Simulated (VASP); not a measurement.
# Ba8Zn3N6O3 (a cell with a defect) in VASP: single point with PBEsol

Aim: the single point of Ba8Zn3N6O3 (a cell with a defect) with PBEsol.

Program: VASP 6.6.1. These are calculated values, not measurements. Logs are shortened: lines on timing, memory, paths and dates and some standing lists are left out, and cuts for length are marked.

## 1. The cell of the first run

The cell holds a defect, 20 atoms: a = 5.742 Å, b = 9.079 Å, c = 9.083 Å, α = 90.00°, β = 90.00°, γ = 108.43°.

## 2. Single point, PBEsol

INCAR

```
PREC = Accurate
ENCUT = 520
EDIFF = 1E-7
ISMEAR = 0
SIGMA = 0.05
LREAL = Auto
LASPH = T
NELM = 100
ALGO = Normal
ISIF = 2
LWAVE = F
LCHARG = T
GGA = PS
LELF = T
LVHAR = T
NBANDS = 98
```

KPOINTS

```
Automatic mesh
0
Gamma
  4 4 4
```

POSCAR

```
Ba8Zn3N6O3
1.0
    4.0603386242      4.0603386242      0.0000000000
    4.0603386242     -8.1206772484      0.0000000000
    0.0000000000      0.0000000000     -9.0833214478
Ba Zn N O
8 3 6 3
Direct
    0.0031559159      0.0063118317      0.7736259617
    0.3329427112      0.6658854223      0.7752275062
    0.5899364019      0.1798728038      0.6417404207
    0.0000292136      0.0000584272      0.2346897653
    0.3360694134      0.6721388268      0.2330882207
    0.6639013730      0.3278027460      0.2092727208
    0.8258791990      0.6517583980      0.5086570643
    0.1647524387      0.3295048774      0.5009624427
    0.4952554715     -0.0094890571      1.0018997841
    0.8367707188      0.6735414375      1.0018997841
    0.1679738098      0.3359476195      0.9952029997
    0.4986538928     -0.0026922144      0.1990607430
    0.8334919983      0.6669839967      0.2005032867
    0.1678541089      0.3357082177      0.1935090845
    0.4901708728     -0.0196582544      0.8055065065
    0.8419750183      0.6839500366      0.8040639627
    0.1678541089      0.3357082177      0.7977125804
    0.3178340268      0.6356680536      0.5025048921
    0.6772525870      0.3545051739      0.4775962267
    0.0049133862      0.0098267725      0.5025048921
```

Potentials or basis: VASP PAW PBE potentials, release 64 (Ba_sv, Zn, N, O).

Run with:

```
$ cat potpaw_PBE.64/Ba_sv/POTCAR potpaw_PBE.64/Zn/POTCAR potpaw_PBE.64/N/POTCAR potpaw_PBE.64/O/POTCAR > POTCAR
$ mpirun -np 1 vasp_std > vasp.out
```

OUTCAR:

```text
PREC = Accurate
   ENCUT = 520
   EDIFF = 1E-7
   ISMEAR = 0
   LREAL = Auto
   LASPH = T
   NELM = 100
   ISIF = 2
   GGA = PS

 ion  position               nearest neighbor table
   1  0.003  0.006  0.774-  20 2.46  16 2.79  17 2.85  15 2.89  15 2.89   3 3.45   3 3.45  11 3.48
                            10 3.54   9 3.54   9 3.54   8 3.73   7 3.89   2 4.10   2 4.10   4 4.19
   2  0.333  0.666  0.775-  18 2.49  15 2.72  17 2.85  16 2.89  16 2.89   9 3.47  11 3.47  10 3.53
                            10 3.53   7 3.76   7 3.76   8 3.82   1 4.10   1 4.10   5 4.16   3 4.59
   3  0.590  0.180  0.642-  19 2.12  15 2.27   8 3.40   8 3.40   1 3.45   1 3.45   9 3.66   6 4.13
                             7 4.24   2 4.59
   4  0.000  0.000  0.235-  20 2.43  13 2.89  12 2.89  12 2.89  14 2.92  10 3.52   9 3.57   9 3.57
                            11 3.62   8 3.73   7 3.90   5 4.03   5 4.03   6 4.03   6 4.03   1 4.19
   5  0.336  0.672  0.233-  18 2.47  12 2.82  13 2.89  13 2.89  14 2.92   9 3.45  10 3.56  10 3.56
                            11 3.61   7 3.81   7 3.81   8 3.82   4 4.03   4 4.03   6 4.13   6 4.13
   6  0.664  0.328  0.209-  19 2.45  12 2.85  14 2.88  14 2.88  13 2.92   9 3.46  11 3.47  11 3.47
                            10 3.52   7 3.90   8 3.91   8 3.91   4 4.03   4 4.03   3 4.13   5 4.13
   7  0.826  0.652  0.509-  19 2.58  16 2.70  13 2.80  18 2.87  18 2.87  20 3.08   2 3.76   2 3.76
                             5 3.81   5 3.81   1 3.89   6 3.90   4 3.90   8 3.99   8 3.99   3 4.24
   8  0.165  0.330  0.501-  18 2.64  17 2.70  20 2.75  14 2.79  19 2.89  19 2.89   3 3.40   3 3.40
                             1 3.73   4 3.73   2 3.82   5 3.82   6 3.91   6 3.91   7 3.99   7 3.99
   9  0.495  0.991  0.002-  15 1.79  12 1.79   5 3.45   6 3.46   2 3.47   1 3.54   1 3.54   4 3.57
                             4 3.57   3 3.66
  10  0.837  0.674  0.002-  16 1.80  13 1.80   4 3.52   6 3.52   2 3.53   2 3.53   1 3.54   5 3.56
                             5 3.56
  11  0.168  0.336  0.995-  17 1.79  14 1.80   6 3.47   6 3.47   2 3.47   1 3.48   5 3.61   4 3.62

  12  0.499  0.997  0.199-   9 1.79   5 2.82   6 2.85   4 2.89   4 2.89
  13  0.833  0.667  0.201-  10 1.80   7 2.80   4 2.89   5 2.89   5 2.89   6 2.92
  14  0.168  0.336  0.194-  11 1.80   8 2.79   6 2.88   6 2.88   4 2.92   5 2.92
  15  0.490  0.980  0.806-   9 1.79   3 2.27   2 2.72   1 2.89   1 2.89
  16  0.842  0.684  0.804-  10 1.80   7 2.70   1 2.79   2 2.89   2 2.89
  17  0.168  0.336  0.798-  11 1.79   8 2.70   1 2.85   2 2.85
  18  0.318  0.636  0.503-   5 2.47   2 2.49   8 2.64   7 2.87   7 2.87
  19  0.677  0.355  0.478-   3 2.12   6 2.45   7 2.58   8 2.89   8 2.89
  20  0.005  0.010  0.503-   4 2.43   1 2.46   8 2.75   7 3.08

  LATTYP: Found a base centered orthorhombic cell.
 ALAT       =     5.7421859502
 B/A-ratio  =     3.0000000000
 C/A-ratio  =     1.5818577675

  Lattice vectors:

 A1 = (  -4.0603386242,   8.1206772484,   0.0000000000)
 A2 = (   8.1206772484,  -4.0603386242,   0.0000000000)
 A3 = (   0.0000000000,   0.0000000000,  -9.0833214478)

Analysis of symmetry for initial positions (statically):
[... 175 lines left out ...]
   ISMEAR =     0;   SIGMA  =   0.05  broadening in eV -4-tet -1-fermi 0-gaus
   EFERMI_NEDOS =   21; number of points for ismear=-14 and -15
   IALGO  =     38    algorithm
   IMIX   =      4    mixing-type and parameters
     AMIX     =   0.40;   BMIX     =  1.00
     AMIX_MAG =   1.60;   BMIX_MAG =  1.00
  volume/ion in A,a.u.               =      22.46       151.59
  Fermi-wavevector in a.u.,A,eV,Ry     =   1.170018  2.211014 18.625596  1.368943
  Thomas-Fermi vector in A             =   2.306483
   LORBIT       =      0    0 simple, 1 ext, 2 COOP (PROOUT), +10 PAW based schemes
   GGA     = PS    functional components
   LHFCALC =     F    Hartree Fock is set to
   AEXX    =    0.0000 exact exchange contribution
   IVDW    =     0    specifies the selected vdW correction
   LEPSILON=     F    determine dielectric tensor
   LRPA    =     F    only Hartree local field effects (RPA)
 non-spin polarized calculation
 Gauss-broadening in eV      SIGMA  =   0.05
  energy-cutoff  :      520.00
  volume of cell :      449.25
 maximum number of plane-waves:     12196
 NGX is ok and might be reduce to    48

 number of electron     164.0000004 magnetization

 Free energy of the ion-electron system (eV)
  ---------------------------------------------------
  ext. energy  EPLUGINS =         0.00000000
  ---------------------------------------------------
  free energy    TOTEN  =      -104.70851440 eV

  energy without entropy =     -104.68672088  energy(sigma->0) =     -104.69761764

 E-fermi :   1.8842     XC(G=0):  -9.3852

 val. band max:        1.8826815344   @ k =   0.0000   0.5000   0.5000
 cond. band min:       1.8897786805   @ k =   0.5000   0.0000   0.5000
 fundamental gap:      0.0070971461
 Fermi energy:         1.8842480978

 k-point     1 :       0.0000    0.0000    0.0000
  band No.  band energies     occupation
      1     -25.4324      2.00000
      2     -24.9728      2.00000
      3     -24.8413      2.00000
      4     -24.6997      2.00000
      5     -24.5689      2.00000
      6     -24.5212      2.00000
[... 2317 lines left out ...]
     93       5.3208      0.00000
     94       5.3415      0.00000
 [bands above 94 left out]

------------------------ aborting loop because EDIFF is reached ----------------------------------------

  FORCE on cell =-STRESS in cart. coord.  units (eV):
  Direction    XX          YY          ZZ          XY          YZ          ZX
  --------------------------------------------------------------------------------------
  -------------------------------------------------------------------------------------
  Total        5.2124474      5.2124474     14.4546282     -2.9238277     -7.4636275      7.4636278
  in kB       18.5892480     18.5892480     51.5498089    -10.4273011    -26.6176734     26.6176746
  external PRESSURE =      29.5761016 kB  Pullay stress =       0.0000000 kB

 VOLUME and BASIS-vectors are now :
 -----------------------------------------------------------------------------
  energy-cutoff  :      520.00
  volume of cell :      449.25
      direct lattice vectors                 reciprocal lattice vectors
     4.060338624  4.060338624  0.000000000     0.164189918  0.082094959  0.000000000
     4.060338624 -8.120677248  0.000000000     0.082094959 -0.082094959  0.000000000
     0.000000000  0.000000000 -9.083321448     0.000000000  0.000000000 -0.110091887

 POSITION                                       TOTAL-FORCE (eV/Angst)
 -----------------------------------------------------------------------------------
      0.03844     -0.03844     -7.02709        -0.493050      0.493050     -0.518934
      4.05558     -4.05558     -7.04164        -0.186975      0.186975     -0.284494
      3.12569      0.93465     -5.82913        -0.828748      0.828748     -2.024668
      0.00036     -0.00036     -2.13176        -0.073676      0.073676      0.020014
      4.09367     -4.09367     -2.11722         0.174701     -0.174701      0.207462
      4.02665      0.03368     -1.90089        -0.091527      0.091527      0.996859
[... 12 lines left out ...]
      4.18929     -0.12895     -4.33816         2.036715     -2.036715      2.662483
      0.05985     -0.05985     -4.56441         0.335923     -0.335923     -0.605441
 -----------------------------------------------------------------------------------
    total drift:                               -0.000868      0.000843     -0.001020

  FREE ENERGIE OF THE ION-ELECTRON SYSTEM (eV)
  ---------------------------------------------------
  free  energy   TOTEN  =      -104.7085143973 eV

  energy  without entropy=     -104.6867208797  energy(sigma->0) =     -104.69761764
```

Wall time 30 min (1 thread of AMD EPYC 9R45 (Zen 5), shared host); peak memory 0.93 GiB.

What came out:

```
Free energy            : -104.7085 eV
Pressure               : 3.0 GPa
Largest force          : 3.922 eV/Å
Band gap on the k mesh : zero (bands 82 and 83 overlap by 0.13 eV)
```

Forces on the atoms (eV/Å):
```
Ba  -0.493  0.493 -0.519
Ba  -0.187  0.187 -0.284
Ba  -0.829  0.829 -2.025
Ba  -0.074  0.074  0.020
Ba   0.175 -0.175  0.207
Ba  -0.092  0.092  0.997
Ba   0.511 -0.511 -0.093
Ba   0.404 -0.404  0.469
Zn   0.152 -0.152 -0.544
Zn  -0.021  0.021  0.132
Zn  -0.010  0.010  0.082
N    0.046 -0.046  0.353
N   -0.051  0.051 -0.171
N    0.046 -0.046 -0.301
N   -1.557  1.557 -1.130
N    0.246 -0.246  0.051
N   -0.326  0.326  0.737
O   -0.313  0.313 -0.039
O    2.037 -2.037  2.662
O    0.336 -0.336 -0.605
```

Levels at points of the mesh, in eV from the Fermi level:
| k point | band 78 | band 79 | band 80 | band 81 | band 82 | band 83 | band 84 | band 85 | band 86 | band 87 |
| --- | --- | --- | --- | --- | --- | --- | --- | --- | --- | --- |
| (0.00, 0.00, 0.00) | -0.57 | -0.35 | -0.18 | -0.13 | 0.02 | 0.11 | 1.54 | 1.78 | 2.11 | 2.21 |
| (0.50, 0.00, 0.00) | -1.09 | -1.05 | -0.90 | -0.72 | -0.31 | -0.02 | 1.83 | 1.99 | 2.06 | 2.80 |
| (0.00, 0.50, 0.00) | -0.82 | -0.33 | -0.26 | -0.08 | -0.04 | 0.07 | 1.86 | 2.07 | 2.11 | 2.30 |
| (0.00, 0.00, 0.50) | -0.59 | -0.30 | -0.11 | -0.07 | 0.11 | 0.17 | 1.47 | 1.79 | 1.88 | 2.13 |
| (0.50, 0.00, 0.50) | -1.10 | -1.01 | -0.73 | -0.62 | -0.21 | 0.01 | 1.86 | 1.95 | 2.37 | 2.45 |
| (0.00, 0.50, 0.50) | -0.76 | -0.24 | -0.18 | 0.00 | 0.06 | 0.11 | 1.43 | 1.46 | 2.36 | 2.47 |

Caveat: the PAW data sets were made with another functional, which shifts forces and pressure a little; spin-orbit coupling is left out, which moves the levels of the heavy elements.
